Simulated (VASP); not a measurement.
# K3HF4 (R3) in VASP: single point with PBE

Aim: the single point of K3HF4 with PBE.

All numbers are computed with VASP 6.6.1; they aren't measurements. Logs are shortened: lines on timing, memory, paths and dates and some standing lists are left out, and cuts for length are marked.

## 1. The cell of the first run

Symmetry: R3, No. 146, trigonal system. Conventional cell: a = 7.261 Å, b = 7.261 Å, c = 9.334 Å, α = 90.00°, β = 90.00°, γ = 120.00°. K (site symmetry 1) has 6 F at 2.60 to 2.80 Å and 1 H at 2.92 Å within 3.4 Å. H (site symmetry 3) has 3 F at 1.41 Å within 1.9 Å. Within 3.4 Å of F (site symmetry 3) lie 6 K at 2.60 to 2.63 Å. F (site symmetry 1) has 1 H at 1.41 Å within 1.9 Å.

The cell was generated, and may not be a known phase.

## 2. Single point, PBE

INCAR reads:

```
SYSTEM = K3HF4
  PREC = Accurate
  ENCUT = 600
  EDIFF = 1E-6
  ISMEAR = 0
  SIGMA = 0.15
  LREAL = .FALSE.
  LASPH = .TRUE.
  NELM = 120
  ALGO = Normal
  ISIF = 2
  LWAVE = .FALSE.
  LCHARG = .FALSE.
  GGA = PE
  NBANDS = 38
  GGA_COMPAT = .FALSE.
```

KPOINTS reads:

```
Automatic mesh
0
G
  3 3 3
  0 0 0
```

POSCAR reads:

```
K3HF4
1.0
    3.6304934745      2.0960663831      3.1112063319
   -3.6304934745      2.0960663831      3.1112063319
    0.0000000000     -4.1921327713      3.1112063285
K H F
3 1 4
Direct
    0.2684607018      0.7580002128      0.2307412301
    0.2307412301      0.2684607018      0.7580002128
    0.7580002128      0.2307412301      0.2684607018
    0.8650759099      0.8650759099      0.8650759099
    0.2596868574      0.2596868574      0.2596868574
    0.7436809288      0.0957041251      0.7786500041
    0.7786500041      0.7436809288      0.0957041251
    0.0957041251      0.7786500041      0.7436809288
```

Potentials or basis: VASP PAW PBE potentials, release 64 (K_sv, H, F).

Started as:

```sh
$ cat potpaw_PBE.64/K_sv/POTCAR potpaw_PBE.64/H/POTCAR potpaw_PBE.64/F/POTCAR > POTCAR
$ mpirun -np 1 vasp_std > vasp.out
```

OUTCAR:

```text
SYSTEM = K3HF4
   PREC = Accurate
   ENCUT = 600
   EDIFF = 1E-6
   ISMEAR = 0
   LREAL = .FALSE.
   LASPH = .TRUE.
   NELM = 120
   ISIF = 2
   GGA = PE

 ion  position               nearest neighbor table
   1  0.268  0.758  0.231-   5 2.60   5 2.63   7 2.68   8 2.72   7 2.73   8 2.80   3 3.58   2 3.58
                             3 3.62   2 3.62   3 3.70   2 3.70
   2  0.231  0.268  0.758-   5 2.60   5 2.63   8 2.68   6 2.72   8 2.73   6 2.80   1 3.58   3 3.58
                             1 3.62   3 3.62   3 3.70   1 3.70
   3  0.758  0.231  0.268-   5 2.60   5 2.63   6 2.68   7 2.72   6 2.73   7 2.80   1 3.58   2 3.58
                             1 3.62   2 3.62   1 3.70   2 3.70
   4  0.865  0.865  0.865-
   5  0.260  0.260  0.260-   1 2.60   3 2.60   2 2.60   3 2.63   1 2.63   2 2.63
   6  0.744  0.096  0.779-   3 2.68   2 2.72   3 2.73   2 2.80
   7  0.779  0.744  0.096-   1 2.68   3 2.72   1 2.73   3 2.80
   8  0.096  0.779  0.744-   2 2.68   1 2.72   2 2.73   1 2.80

  LATTYP: Found a trigonal (rhomboedric) cell.
 ALAT       =     5.2204963356
 COS(alpha) =     0.0327522545

  Lattice vectors:

 A1 = (   3.6304934745,   2.0960663831,   3.1112063319)
 A2 = (  -3.6304934745,   2.0960663831,   3.1112063319)
 A3 = (   0.0000000000,  -4.1921327713,   3.1112063285)

Analysis of symmetry for initial positions (statically):
=====================================================================
 Subroutine PRICEL returns:
 Original cell was already a primitive cell.

 Routine SETGRP: Setting up the symmetry group for a
 trigonal (rhombohedral) supercell.

 Subroutine GETGRP returns: Found  3 space group operations
 (whereof  3 operations were pure point group operations)
 out of a pool of 12 trial point group operations.

The static configuration has the point symmetry C_3 .

Analysis of symmetry for dynamics (positions and initial velocities):
=====================================================================
 Subroutine PRICEL returns:
 Original cell was already a primitive cell.

 Routine SETGRP: Setting up the symmetry group for a
 trigonal (rhombohedral) supercell.

 Subroutine GETGRP returns: Found  3 space group operations
 (whereof  3 operations were pure point group operations)
 out of a pool of 12 trial point group operations.

The dynamic configuration has the point symmetry C_3 .

 Subroutine INISYM returns: Found  3 space group operations
 (whereof  3 operations are pure point group operations),
 and found     1 'primitive' translations

[... 94 lines left out ...]
   ISYM   =      2    0-nonsym 1-usesym 2-fastsym
   POTIM  = 0.5000    time-step for ionic-motion
   TEBEG  =    0.0;   TEEND  =   0.0 temperature during run
   PSTRESS=    0.0 pullay stress
   NELECT =      56.0000    total number of electrons
   NUPDOWN=      -1.0000    fix difference up-down
   EMIN   =  10.00;   EMAX   =-10.00  energy-range for DOS
   EFERMI =   0.00;   METHOD = LEGACY
   ISMEAR =     0;   SIGMA  =   0.15  broadening in eV -4-tet -1-fermi 0-gaus
   EFERMI_NEDOS =   21; number of points for ismear=-14 and -15
   IALGO  =     38    algorithm
   IMIX   =      4    mixing-type and parameters
     AMIX     =   0.40;   BMIX     =  1.00
     AMIX_MAG =   1.60;   BMIX_MAG =  1.00
  volume/ion in A,a.u.               =      17.76       119.83
  Fermi-wavevector in a.u.,A,eV,Ry     =   1.200385  2.268399 19.604966  1.440924
  Thomas-Fermi vector in A             =   2.336222
   LORBIT       =      0    0 simple, 1 ext, 2 COOP (PROOUT), +10 PAW based schemes
   GGA     = PE    functional components
   LHFCALC =     F    Hartree Fock is set to
   AEXX    =    0.0000 exact exchange contribution
   IVDW    =     0    specifies the selected vdW correction
   LEPSILON=     F    determine dielectric tensor
   LRPA    =     F    only Hartree local field effects (RPA)
 non-spin polarized calculation
 Gauss-broadening in eV      SIGMA  =   0.15
  energy-cutoff  :      600.00
  volume of cell :      142.05
 maximum number of plane-waves:      4752
 NGX is ok and might be reduce to    42

 number of electron      56.0000007 magnetization

 Free energy of the ion-electron system (eV)
  ---------------------------------------------------
  ext. energy  EPLUGINS =         0.00000000
  ---------------------------------------------------
  free energy    TOTEN  =       -32.36927229 eV

  energy without entropy =      -32.36927229  energy(sigma->0) =      -32.36927229

 E-fermi :  -2.1199     XC(G=0):  -7.9793

 val. band max:       -2.7957674497   @ k =   0.0000   0.0000   0.0000
 cond. band min:       2.6318446055   @ k =   0.0000   0.0000   0.0000
 fundamental gap:      5.4276120552
 Fermi energy:        -2.1198878651

 k-point     1 :       0.0000    0.0000    0.0000
  band No.  band energies     occupation
      1     -29.5145      2.00000
      2     -29.4031      2.00000
      3     -29.4031      2.00000
      4     -22.7616      2.00000
      5     -22.1778      2.00000
      6     -22.0026      2.00000
[... 235 lines left out ...]
     37       7.7830      0.00000
     38       8.1429      0.00000

------------------------ aborting loop because EDIFF is reached ----------------------------------------

  FORCE on cell =-STRESS in cart. coord.  units (eV):
  Direction    XX          YY          ZZ          XY          YZ          ZX
  --------------------------------------------------------------------------------------
  -------------------------------------------------------------------------------------
  Total       -0.1308119     -0.1308119      0.2470991      0.0000000     -0.0000000      0.0000000
  in kB       -1.4753909     -1.4753909      2.7869615      0.0000002     -0.0000000      0.0000000
  external PRESSURE =      -0.0546068 kB  Pullay stress =       0.0000000 kB

 VOLUME and BASIS-vectors are now :
 -----------------------------------------------------------------------------
  energy-cutoff  :      600.00
  volume of cell :      142.05
      direct lattice vectors                 reciprocal lattice vectors
     3.630493475  2.096066383  3.111206332     0.137722324  0.079514021  0.107139578
    -3.630493475  2.096066383  3.111206332    -0.137722324  0.079514021  0.107139578
     0.000000000 -4.192132771  3.111206328     0.000000000 -0.159028042  0.107139578

 POSITION                                       TOTAL-FORCE (eV/Angst)
 -----------------------------------------------------------------------------------
     -1.77727      1.18423      3.91142        -0.002870     -0.028549      0.031025
     -0.13694     -2.13128      3.91142         0.026159      0.011789      0.031025
      1.91421      0.94704      3.91142        -0.023289      0.016760      0.031025
      0.00000     -0.00000      8.07429         0.000000      0.000000     -0.021676
      0.00000     -0.00000      2.42382         0.000000     -0.000000      0.028704
      2.35248     -1.50480      5.03404         0.059674      0.013311     -0.033367
      0.12695      2.78970      5.03404        -0.041365      0.045024     -0.033367
     -2.47943     -1.28490      5.03404        -0.018309     -0.058335     -0.033367
 -----------------------------------------------------------------------------------
    total drift:                               -0.000000      0.000000      0.000946

  FREE ENERGIE OF THE ION-ELECTRON SYSTEM (eV)
  ---------------------------------------------------
  free  energy   TOTEN  =       -32.3692722899 eV

  energy  without entropy=      -32.3692722899  energy(sigma->0) =      -32.36927229
```

OSZICAR:

```text
N       E                     dE             d eps       ncg     rms          rms(c)
DAV:   1     0.521852498995E+03    0.52185E+03   -0.30795E+04   456   0.154E+03
DAV:   2     0.149056925377E+01   -0.52036E+03   -0.50474E+03   540   0.424E+02
DAV:   3    -0.327544908102E+02   -0.34245E+02   -0.34101E+02   560   0.105E+02
DAV:   4    -0.364856415341E+02   -0.37312E+01   -0.37233E+01   834   0.178E+01
DAV:   5    -0.365176013834E+02   -0.31960E-01   -0.31958E-01   550   0.226E+00    0.115E+01
DAV:   6    -0.324681543227E+02    0.40494E+01   -0.15866E+01   554   0.195E+01    0.602E+00
DAV:   7    -0.323896512007E+02    0.78503E-01   -0.80129E-01   640   0.399E+00    0.394E+00
DAV:   8    -0.323637394700E+02    0.25912E-01   -0.25882E-01   524   0.343E+00    0.661E-01
DAV:   9    -0.323637081705E+02    0.31300E-04   -0.54970E-02   576   0.111E+00    0.242E-01
DAV:  10    -0.323679696911E+02   -0.42615E-02   -0.57955E-03   578   0.377E-01    0.153E-01
DAV:  11    -0.323692528040E+02   -0.12831E-02   -0.11064E-03   522   0.199E-01    0.468E-02
DAV:  12    -0.323692620793E+02   -0.92753E-05   -0.18959E-04   540   0.844E-02    0.192E-02
DAV:  13    -0.323692725695E+02   -0.10490E-04   -0.38059E-05   536   0.403E-02    0.159E-02
DAV:  14    -0.323692722899E+02    0.27964E-06   -0.49982E-06   500   0.125E-02
   1 F= -.32369272E+02 E0= -.32369272E+02  d E =-.632278E-11
```

stdout:

```text
POSCAR found type information on POSCAR K H F
 POSCAR found :  3 types and       8 ions
 scaLAPACK will be used
 LDA part: xc-table for (Slater+PW92), standard interpolation
 POSCAR, INCAR and KPOINTS ok, starting setup
 FFT: planning ... GRIDC
 FFT: planning ... GRID_SOFT
 FFT: planning ... GRID
 WAVECAR not read
 entering main loop
```

It took 31 s on 1 thread of Intel Xeon 8481C, shared host; peak memory 0.26 GiB.

Results:

- Free energy: -32.3693 eV
- Pressure: 0.0 GPa
- Largest force: 0.070 eV/Å
- Band gap on the k mesh: 5.43 eV

Forces in eV/Å, atoms in the order of the input:
```
K   -0.003 -0.029  0.031
K    0.026  0.012  0.031
K   -0.023  0.017  0.031
H    0.000  0.000 -0.022
F    0.000  0.000  0.029
F    0.060  0.013 -0.033
F   -0.041  0.045 -0.033
F   -0.018 -0.058 -0.033
```
